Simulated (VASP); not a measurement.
# Hf7SiO15 (a cell with a defect) in VASP: a series of runs

The runs below take Hf7SiO15 (a cell with a defect) through single point, with PBE, LDA.

Program: VASP 6.6.1. These are calculated values, not measurements. Logs are shortened: lines on timing, memory, paths and dates and some standing lists are left out, and cuts for length are marked.

## 1. The cell of the first run

The cell holds a defect, 23 atoms: a = 7.192 Å, b = 7.352 Å, c = 7.330 Å, α = 58.66°, β = 60.82°, γ = 60.52°.

## 2. Single point, PBE

File INCAR:

```
SYSTEM = Hf7SiO15
  PREC = Accurate
  ENCUT = 520
  EDIFF = 1E-6
  ISMEAR = -1
  SIGMA = 0.01
  LREAL = .False.
  LASPH = .True.
  NELM = 120
  ALGO = Normal
  ISIF = 2
  LWAVE = .False.
  LCHARG = .True.
  GGA = PE
  LELF = .True.
  LVHAR = .True.
  NBANDS = 99
  GGA_COMPAT = .False.
```

File KPOINTS:

```
Automatic mesh
0
Gamma
  1 1 1
  0.25 0.25 0.25
```

File POSCAR:

```
Hf7SiO15
1.0
    0.0000000000      5.0697034800      5.1017273300
    5.2943205200      0.0000000000      5.1017273300
    5.2943205200      5.0697034800      0.0000000000
Hf Si O
7 1 15
Direct
    0.2463551918      0.0015616250      0.0294279986
    0.2615309566      0.4767654588      1.0007844875
    0.7843417677      0.9672757575      0.4958007545
    0.2142259794      0.0288550243      0.5106978775
    0.7294031687      0.5117425434     -0.0060559326
    0.2475151197      0.4900948615      0.4680855095
    0.7587212776      1.0200688092      0.9532788491
    0.6431804404      0.5489869583      0.5319774408
    0.0352100480      0.3359005342      0.0520370665
    0.5298070098      0.8101973765      0.5578376664
    0.4012672435      0.4710324135      0.6618659400
    0.9085487526      0.9766323592      0.1579000094
    0.1510870095      0.3643913432      0.3414824297
    0.6241513596      0.8666327432      0.8752221304
    0.3515491197      0.6504013315      0.1084008575
    0.8545587123      0.1398209696      0.6054404827
    0.1422329601      0.8598264738      0.3972049007
    0.6355707119      0.3783231451      0.8703883704
    0.4181507198      0.0801013105      0.1405821551
    0.9156506967      0.5925179102      0.6569260884
    0.2199842846      0.1527065467      0.7165827195
    0.0688924870      0.7854554069      0.8598537441
    0.5874329422      0.2783618591      0.3383533525
```

Potentials or basis: VASP PAW PBE potentials, release 64 (Hf_pv, Si, O).

Command:

```console
> cat potpaw_PBE.64/Hf_pv/POTCAR potpaw_PBE.64/Si/POTCAR potpaw_PBE.64/O/POTCAR > POTCAR
> mpirun -np 1 vasp_std > vasp.out
```

OUTCAR:

```text
SYSTEM = Hf7SiO15
   PREC = Accurate
   ENCUT = 520
   EDIFF = 1E-6
   ISMEAR = -1
   LREAL = .False.
   LASPH = .True.
   NELM = 120
   ISIF = 2
   GGA = PE

 ion  position               nearest neighbor table
   1  0.246  0.002  0.029-  21 2.02  15 2.13  19 2.17  17 2.19  12 2.20   9 2.21  14 2.27   3 3.41
                             2 3.44   6 3.45   7 3.51   4 3.53   5 3.59   7 3.74   5 3.76   6 3.80
   2  0.262  0.477  0.001-  22 2.00  13 2.03   9 2.13  11 2.19  18 2.23  15 2.24  19 2.37   8 3.16
                             6 3.43   1 3.44   4 3.46   5 3.47   7 3.52   5 3.73   4 3.76   7 3.84
   3  0.784  0.967  0.496-  23 2.06  17 2.13  16 2.14  12 2.16  20 2.24  14 2.28  10 2.37   4 3.40
                             1 3.41   5 3.45   6 3.47   7 3.48   5 3.78   4 3.85
   4  0.214  0.029  0.511-  13 2.02  10 2.11  16 2.14  17 2.15  21 2.15  19 2.29  22 2.31   7 3.30
                             8 3.34   6 3.36   3 3.40   2 3.46   1 3.53   2 3.76   1 3.82   3 3.85
   5  0.729  0.512  0.994-   9 2.06  20 2.07  18 2.10  14 2.12  23 2.25  15 2.25   3 3.45   2 3.47
                             6 3.51   1 3.59   7 3.68   7 3.70   2 3.73   1 3.76   3 3.78   6 3.85
   6  0.248  0.490  0.468-  20 2.07  13 2.08  11 2.11  15 2.15  23 2.20  21 2.22  17 2.26   8 3.35
                             4 3.36   2 3.43   1 3.45   3 3.47   5 3.51   1 3.80   5 3.85
   7  0.759  0.020  0.953-  12 2.06  16 2.07  19 2.09  22 2.09  18 2.16  14 2.20   4 3.30   3 3.48
                             8 3.49   1 3.51   2 3.52   5 3.68   5 3.70   1 3.74   2 3.84
   8  0.643  0.549  0.532-  11 1.75  10 1.75  18 2.10  16 2.50   2 3.16   4 3.34   6 3.35   7 3.49

   9  0.035  0.336  0.052-   5 2.06   2 2.13   1 2.21
  10  0.530  0.810  0.558-   8 1.75   4 2.11   3 2.37
  11  0.401  0.471  0.662-   8 1.75   6 2.11   2 2.19
  12  0.909  0.977  0.158-   7 2.06   3 2.16   1 2.20
  13  0.151  0.364  0.341-   4 2.02   2 2.03   6 2.08
  14  0.624  0.867  0.875-   5 2.12   7 2.20   1 2.27   3 2.28
  15  0.352  0.650  0.108-   1 2.13   6 2.15   2 2.24   5 2.25
  16  0.855  0.140  0.605-   7 2.07   3 2.14   4 2.14   8 2.50
  17  0.142  0.860  0.397-   3 2.13   4 2.15   1 2.19   6 2.26
  18  0.636  0.378  0.870-   5 2.10   8 2.10   7 2.16   2 2.23
  19  0.418  0.080  0.141-   7 2.09   1 2.17   4 2.29   2 2.37
  20  0.916  0.593  0.657-   6 2.07   5 2.07   3 2.24
  21  0.220  0.153  0.717-   1 2.02   4 2.15   6 2.22
  22  0.069  0.785  0.860-   2 2.00   7 2.09   4 2.31
  23  0.587  0.278  0.338-   3 2.06   6 2.20   5 2.25

  LATTYP: Found a face centered orthorhombic cell.
 ALAT       =    10.1394069600
 B/A-ratio  =     1.0063167107
 C/A-ratio  =     1.0443057549

  Lattice vectors:

 A1 = (  -5.2943205200,   0.0000000000,  -5.1017273300)
 A2 = (  -5.2943205200,   5.0697034800,   0.0000000000)
 A3 = (   0.0000000000,   5.0697034800,  -5.1017273300)

Analysis of symmetry for initial positions (statically):
=====================================================================
 Subroutine PRICEL returns:
 Original cell was already a primitive cell.

 Routine SETGRP: Setting up the symmetry group for a
 face centered orthorhombic supercell.

 Subroutine GETGRP returns: Found  1 space group operations
 (whereof  1 operations were pure point group operations)
 out of a pool of  8 trial point group operations.

The static configuration has the point symmetry C_1 .

Analysis of symmetry for dynamics (positions and initial velocities):
=====================================================================
 Subroutine PRICEL returns:
 Original cell was already a primitive cell.

 Routine SETGRP: Setting up the symmetry group for a
 face centered orthorhombic supercell.

 Subroutine GETGRP returns: Found  1 space group operations
 (whereof  1 operations were pure point group operations)
 out of a pool of  8 trial point group operations.

The dynamic configuration has the point symmetry C_1 .

 Subroutine INISYM returns: Found  1 space group operations
 (whereof  1 operations are pure point group operations),
 and found     1 'primitive' translations

----------------------------------------------------------------------------------------

                                     Primitive cell

  volume of cell :     273.8672

  direct lattice vectors                    reciprocal lattice vectors
     0.000000000  5.069703480  5.101727330    -0.094440825  0.098625097  0.098006022
     5.294320520  0.000000000  5.101727330     0.094440825 -0.098625097  0.098006022
     5.294320520  5.069703480  0.000000000     0.094440825  0.098625097 -0.098006022

  length of vectors
     7.192323347  7.352377270  7.330192572     0.168080813  0.168080813  0.168080813

  position of ions in fractional coordinates (direct lattice)
     0.246355192  0.001561625  0.029427999
[... 56 lines left out ...]

 Generating k-lattice:

  Cartesian coordinates                     Fractional coordinates (reciprocal lattice)
    -0.094440825  0.098625097  0.098006022     1.000000000 -0.000000000  0.000000000
     0.094440825 -0.098625097  0.098006022    -0.000000000  1.000000000  0.000000000
     0.094440825  0.098625097 -0.098006022     0.000000000  0.000000000  1.000000000

  Length of vectors
     0.168080813  0.168080813  0.168080813

  Shift w.r.t. Gamma in fractional coordinates (k-lattice)
     0.250000000  0.250000000  0.250000000

 Subroutine IBZKPT returns following result:
 ===========================================

 Found      4 irreducible k-points:

 Following reciprocal coordinates:
            Coordinates               Weight
  0.250000  0.250000  0.250000      2.000000
  0.000000 -0.250000 -0.000000      2.000000
  0.000000 -0.000000 -0.250000      2.000000
 -0.250000  0.000000  0.000000      2.000000
   k-points           NKPTS =      4   k-points in BZ     NKDIM =      4   number of bands    NBANDS=     99
   number of dos      NEDOS =    301   number of ions     NIONS =     23
   total plane-waves  NPLWV = 169344
   dimension x,y,z NGX =    54 NGY =   56 NGZ =   56
   dimension x,y,z NGXF=   108 NGYF=  112 NGZF=  112
   ions per type =               7   1  15
   NGX,Y,Z   is equivalent  to a cutoff of  12.48, 12.66, 12.70 a.u.
   NGXF,Y,Z  is equivalent  to a cutoff of  24.96, 25.32, 25.40 a.u.
 SYSTEM =  Hf7SiO15
   PREC   = accura    normal or accurate (medium, high low for compatibility)
   ISTART =      0    job   : 0-new  1-cont  2-samecut
   ICHARG =      2    charge: 1-file 2-atom 10-const
   ISPIN  =      1    spin polarized calculation?
   LNONCOLLINEAR =      F non collinear calculations
   LSORBIT =      F    spin-orbit coupling
   LASPH  =      T    aspherical Exc in radial PAW
   ENCUT  =  520.0 eV  38.22 Ry    6.18 a.u.  13.37 13.67 13.63*2*pi/ulx,y,z
   NELM   =    120;   NELMIN=  2; NELMDL= -5     # of ELM steps
   EDIFF  = 0.1E-05   stopping-criterion for ELM
   LREAL  =      F    real-space projection
   EDIFFG = 0.1E-04   stopping-criterion for IOM
   NSW    =      0    number of steps for IOM
   IBRION =     -1    ionic relax: 0-MD 1-quasi-New 2-CG
   NFREE  =      0    steps in history (QN), initial steepest desc. (CG)
   ISIF   =      2    stress and relaxation
   ISYM   =      2    0-nonsym 1-usesym 2-fastsym
   POTIM  = 0.5000    time-step for ionic-motion
   TEBEG  =    0.0;   TEEND  =   0.0 temperature during run
   PSTRESS=    0.0 pullay stress
   NELECT =     164.0000    total number of electrons
   NUPDOWN=      -1.0000    fix difference up-down
   EMIN   =  10.00;   EMAX   =-10.00  energy-range for DOS
   EFERMI =   0.00;   METHOD = LEGACY
   ISMEAR =    -1;   SIGMA  =   0.01  broadening in eV -4-tet -1-fermi 0-gaus
   EFERMI_NEDOS =   21; number of points for ismear=-14 and -15
   IALGO  =     38    algorithm
   IMIX   =      4    mixing-type and parameters
     AMIX     =   0.40;   BMIX     =  1.00
     AMIX_MAG =   1.60;   BMIX_MAG =  1.00
  volume/ion in A,a.u.               =      11.91        80.35
  Fermi-wavevector in a.u.,A,eV,Ry     =   1.379885  2.607604 25.906602  1.904082
  Thomas-Fermi vector in A             =   2.504813
   LORBIT       =      0    0 simple, 1 ext, 2 COOP (PROOUT), +10 PAW based schemes
   GGA     = PE    functional components
   LHFCALC =     F    Hartree Fock is set to
   AEXX    =    0.0000 exact exchange contribution
   IVDW    =     0    specifies the selected vdW correction
   LEPSILON=     F    determine dielectric tensor
   LRPA    =     F    only Hartree local field effects (RPA)
 non-spin polarized calculation
  energy-cutoff  :      520.00
  volume of cell :      273.87
 maximum number of plane-waves:      7389
 NGX is ok and might be reduce to    54
   NGX = 27   NGY = 27   NGZ = 27

 number of electron     164.0000002 magnetization

 Free energy of the ion-electron system (eV)
  ---------------------------------------------------
  ext. energy  EPLUGINS =         0.00000000
  ---------------------------------------------------
  free energy    TOTEN  =      -223.89127396 eV

  energy without entropy =     -223.89127396  energy(sigma->0) =     -223.89127396

 E-fermi :   4.7400     XC(G=0): -11.2501

 val. band max:        4.5056730135   @ k =   0.0000  -0.0000  -0.2500
 cond. band min:       6.7864692418   @ k =  -0.2500   0.0000   0.0000
 fundamental gap:      2.2807962284
 Fermi energy:         4.7400154141

 k-point     1 :       0.2500    0.2500    0.2500
  band No.  band energies     occupation
      1     -26.6926      2.00000
      2     -26.6523      2.00000
      3     -26.6354      2.00000
      4     -26.6116      2.00000
      5     -26.5815      2.00000
      6     -26.5458      2.00000
[... 377 lines left out ...]
     93       8.6947      0.00000
     94       8.8605      0.00000
 [bands above 94 left out]

------------------------ aborting loop because EDIFF is reached ----------------------------------------

  FORCE on cell =-STRESS in cart. coord.  units (eV):
  Direction    XX          YY          ZZ          XY          YZ          ZX
  --------------------------------------------------------------------------------------
  -------------------------------------------------------------------------------------
  Total       -3.2170323     -8.9281040     -3.0346296     -1.1074886      2.1177479      0.7488164
  in kB      -18.8202757    -52.2311751    -17.7531833     -6.4790273     12.3892442      4.3807238
  external PRESSURE =     -29.6015447 kB  Pullay stress =       0.0000000 kB

 VOLUME and BASIS-vectors are now :
 -----------------------------------------------------------------------------
  energy-cutoff  :      520.00
  volume of cell :      273.87
      direct lattice vectors                 reciprocal lattice vectors
     0.000000000  5.069703480  5.101727330    -0.094440825  0.098625097  0.098006022
     5.294320520  0.000000000  5.101727330     0.094440825 -0.098625097  0.098006022
     5.294320520  5.069703480  0.000000000     0.094440825  0.098625097 -0.098006022

 POSITION                                       TOTAL-FORCE (eV/Angst)
 -----------------------------------------------------------------------------------
      0.16407      1.39814      1.26480         0.109985      0.059004      0.119004
      2.52830      1.32986      3.76659        -0.063400      0.016488     -0.024520
      7.74600      6.48994      8.93628        -0.029346      0.059721     -0.014317
      2.85657      3.67515      1.24013        -0.027491     -0.230138      0.164044
      7.97159      8.73686      6.33199        -0.147300      0.043005     -0.239455
      5.07291      3.62788      3.76308        -0.136092      0.046154     -0.194873
[... 15 lines left out ...]
      8.71079      4.70847      4.35865        -0.057579      0.127211      0.097435
      3.26509      4.69346      4.41705         0.134770     -0.063201      0.297163
 -----------------------------------------------------------------------------------
    total drift:                               -0.000700     -0.000806      0.000028

  FREE ENERGIE OF THE ION-ELECTRON SYSTEM (eV)
  ---------------------------------------------------
  free  energy   TOTEN  =      -223.8912739639 eV

  energy  without entropy=     -223.8912739639  energy(sigma->0) =     -223.89127396
```

Run time: 4.2 min. Hardware: 1 thread of Intel Xeon 8481C, shared host; peak memory 0.45 GiB.

Results:

| Item | Value |
| --- | --- |
| Free energy | -223.8913 eV |
| Pressure | -3.0 GPa |
| Largest force | 0.332 eV/Å |
| Band gap on the k mesh | 2.28 eV |

Forces in eV/Å, atoms in the order of the input:
```
Hf   0.110  0.059  0.119
Hf  -0.063  0.016 -0.025
Hf  -0.029  0.060 -0.014
Hf  -0.027 -0.230  0.164
Hf  -0.147  0.043 -0.239
Hf  -0.136  0.046 -0.195
Hf  -0.025 -0.116  0.171
Si  -0.080  0.071 -0.063
O    0.059 -0.072  0.033
O    0.105 -0.057  0.089
O    0.057 -0.124 -0.218
O    0.085  0.006 -0.067
O   -0.050  0.204 -0.028
O   -0.061  0.099 -0.042
O    0.065 -0.041  0.045
O   -0.076  0.144 -0.202
O   -0.044 -0.016 -0.097
O    0.085  0.044  0.070
O    0.006 -0.179  0.009
O    0.098 -0.104  0.210
O   -0.008  0.082 -0.116
O   -0.058  0.127  0.097
O    0.135 -0.063  0.297
```

Stress tensor (GPa, compression positive):
```
-1.88 -0.65  0.44
-0.65 -5.22  1.24
 0.44  1.24 -1.78
```

Caveat: spin-orbit coupling is left out, which moves the levels of the heavy elements.

## 3. Single point, LDA

File INCAR:

```
PREC     = Accurate       # precision mode
ENCUT    = 520            # plane-wave cutoff, eV
EDIFF    = 1E-6           # SCF threshold, eV
ISMEAR   = -1             # smearing method
SIGMA    = 0.01           # smearing width, eV
LREAL    = False          # projectors in reciprocal space
LASPH    = True           # aspherical terms in the spheres
NELM     = 120            # most SCF steps
ALGO     = Normal         # electronic algorithm
ISIF     = 2              # what is computed and relaxed
LWAVE    = False          # write WAVECAR
LCHARG   = False          # write CHGCAR
NBANDS   = 99             # bands
GGA_COMPAT= False
```

KPOINTS is that of step 2.

File POSCAR:

```
Hf7SiO15
1.0
    0.0000000000      5.0697034800      5.1017273300
    5.2943205200      0.0000000000      5.1017273300
    5.2943205200      5.0697034800      0.0000000000
Hf Si O
7 1 15
Direct
    0.2449245900      0.0019376100      0.0273157100
    0.2740677500      0.4721289800      1.0014444900
    0.7911575400      0.9740243100      0.4986929300
    0.1970370300      0.0434364600      0.5101395300
    0.7269180300      0.5177291100      0.0022686200
    0.2381286800      0.4906685300      0.4707560400
    0.7560199900      1.0098382300      0.9673225400
    0.5827671600      0.6377633600      0.4929145300
    0.0426120600      0.3324165800      0.0369269100
    0.7068851400      0.6559637800      0.2309760200
    0.4189136600      0.4746020900      0.6450042500
    0.9095369200      0.9670330000      0.1654887100
    0.1340943600      0.3789735900      0.3393033200
    0.6069017300      0.8850023800      0.8522378600
    0.3492170600      0.6491571500      0.1163160100
    0.8560647700      0.1397074500      0.6096124500
    0.1450032700      0.8582639600      0.3985652500
    0.6278571500      0.3583925200      0.9163707900
    0.4063016800      0.0864500500      0.1408522200
    0.8993076100      0.6036566200      0.6531244000
    0.2227458900      0.1479888800      0.7095481000
    0.0876366300      0.7867770100      0.8461197200
    0.5771091600      0.2697173000      0.3547815400
```

Potentials or basis: VASP PAW LDA potentials, release 64 (Hf_pv, Si, O).

Command:

```console
> cat potpaw_LDA.64/Hf_pv/POTCAR potpaw_LDA.64/Si/POTCAR potpaw_LDA.64/O/POTCAR > POTCAR
> mpirun -np 1 vasp_std > vasp.out
```

Wall time 6 min (1 thread of Intel Xeon (Emerald Rapids), shared host); peak memory 0.36 GiB.

The run converged. Its results:

```yaml
Free_energy: -243.1393 eV
Pressure: -14.0 GPa
Largest_force: 0.739 eV/Å
Band_gap_on_the_k_mesh: 2.87 eV
```

Forces in eV/Å, atoms in the order of the input:
```
Hf   0.154  0.073  0.117
Hf   0.004  0.108 -0.147
Hf   0.048  0.204  0.111
Hf   0.378 -0.635  0.010
Hf  -0.114 -0.109 -0.149
Hf  -0.293 -0.128 -0.145
Hf  -0.060  0.009  0.110
Si  -0.258 -0.046 -0.139
O    0.001 -0.043  0.095
O   -0.043 -0.279 -0.033
O    0.090 -0.266 -0.019
O    0.108 -0.073  0.000
O   -0.334  0.439  0.094
O   -0.113  0.132  0.057
O    0.113  0.025 -0.005
O   -0.337  0.370 -0.284
O    0.075 -0.048 -0.088
O    0.205  0.151 -0.178
O   -0.025 -0.256  0.077
O    0.238  0.132  0.343
O   -0.023  0.039 -0.126
O    0.084  0.109  0.125
O    0.101  0.092  0.172
```

Stress tensor (GPa, compression positive):
```
-15.31   0.30   0.50
  0.30 -14.65   1.86
  0.50   1.86 -12.12
```

Levels at points of the mesh, in eV from the valence-band top:
| k point | band 78 | band 79 | band 80 | band 81 | band 82 | band 83 | band 84 | band 85 | band 86 | band 87 |
| --- | --- | --- | --- | --- | --- | --- | --- | --- | --- | --- |
| (0.25, 0.25, 0.25) | -1.03 | -0.93 | -0.79 | -0.52 | 0.00 | 2.87 | 3.49 | 3.75 | 4.04 | 4.24 |

Caveat: spin-orbit coupling is left out, which moves the levels of the heavy elements.

(Part 1 of 2 ends here.)
